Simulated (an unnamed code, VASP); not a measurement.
Fe in VASP and in the unnamed code

Contents of INCAR:

```
PREC     = Accurate       # precision mode
ENCUT    = 520            # plane-wave cutoff, eV
EDIFF    = 1E-8           # SCF threshold, eV
ISMEAR   = -1             # smearing method
SIGMA    = 0.05           # smearing width, eV
LREAL    = F              # projectors in reciprocal space
LASPH    = T              # aspherical terms in the spheres
NELM     = 200            # most SCF steps
ALGO     = Normal         # electronic algorithm
ISIF     = 2              # what is computed and relaxed
LWAVE    = F              # write WAVECAR
LCHARG   = F              # write CHGCAR
ISPIN    = 2              # spin polarisation
MAGMOM   = 2.5 2.5        # initial moments
LORBIT   = 11             # projections on sites
LMAXMIX  = 4              # l up to which the mixer works
GGA      = PE             # functional
LEFG     = T            
NBANDS   = 19             # bands
GGA_COMPAT= F
```

Contents of KPOINTS:

```
Automatic mesh
0
Gamma
  11 11 11
```

File POSCAR:

```
Fe
1.0
    0.0000000000      2.4218490979      2.4218490979
    2.4218490979      0.0000000000      2.4218490979
    2.4218490979      2.4218490979      0.0000000000
Fe
2
Direct
   -0.2375000000     -0.0875000000     -0.0875000000
    0.2375000000      0.0875000000      0.0875000000
```

Input for the unnamed code:

```yaml
crystal:
  lattice:
    - [0.0, 2.4218490979, 2.4218490979]
    - [2.4218490979, 0.0, 2.4218490979]
    - [2.4218490979, 2.4218490979, 0.0]
  atoms:
    - { symbol: Fe, position: [-0.2375, -0.0875, -0.0875], spin: 2.5 }
    - { symbol: Fe, position: [0.2375, 0.0875, 0.0875], spin: 2.5 }
magnetization:
  spin_polarized: true
kpoints:
  mp_grid: { grid: [11, 11, 11] }
scf:
  occupations: { method: fermi_dirac, width: 0.05 }
hamiltonian:
  xc: pbe
  pseudopotentials: { kind: all_electron, datasets: crystal }
output:
  forces: true
  stress: true
  eigenvalues: true
  efg: { contact_densities: true }
```

Change from the starting cell: shortest bond scaled by 0.7, crystal datasets.

Alike in both runs: task electric field gradients; functional PBE; k mesh 11 × 11 × 11; occupations fermi-dirac, width 0.05 eV; collinear spin.

|  | VASP | unnamed code |
| --- | --- | --- |
| version | VASP 6.6.1 | unnamed code |
| potentials or method | VASP PAW PBE potentials, release 64 (Fe), cutoff 520 eV | all-electron PAW with datasets made for the crystal, scalar-relativistic |

The unnamed code gave:

```
pressure (GPa)                                                : 55.9
traceless stress, the component that is largest in VASP (GPa) : -61.88
rms of the force components (eV/Å)                            : 12.958
net moment per atom (μB)                                      : 0.00
size of the moment on the site where the two differ most (μB) : 0.00
size of Vzz on the site where it differs most (V/Å²)          : 337.2
```

Question: Which values does VASP return?

Answer: Pressure (GPa): 35.4; traceless stress, the component that is largest in VASP (GPa): -50.34; rms of the force components (eV/Å): 10.202; net moment per atom (μB): 0.13; size of the moment on the site where the two differ most (μB): 0.13; size of Vzz on the site where it differs most (V/Å²): 194.8.

The net moments are unlike, so the other rows may belong to different states. Site moments also hang on the region over which each program counts them. Atom by atom the forces differ by 2.756 eV/Å (rms over components). The pressures are high and differ by over a tenth, so treat them with care. The unnamed code ran all-electron here, and VASP with PAW potentials. The unnamed code's warnings: seeded moment not kept.

Cost of the runs:

|  | VASP | unnamed code |
| --- | --- | --- |
| wall time | not given | 183 s |
| run on | 1 core | 1 thread |
| processor | virtual AMD Turin | Arm Neoverse V1 |
| launch command | `mpirun -np 1 vasp_std > vasp.out` | `dft run input.yaml --threads 1 --pin off --max-ram 3072MiB --backend cpu --events-out ev --progress --plain --runs-dir out` |

Each run was timed once on a host shared with other jobs, which can slow it. A time includes anything else that the run computed. The unnamed code was a development build. These times show the scale of the cost.
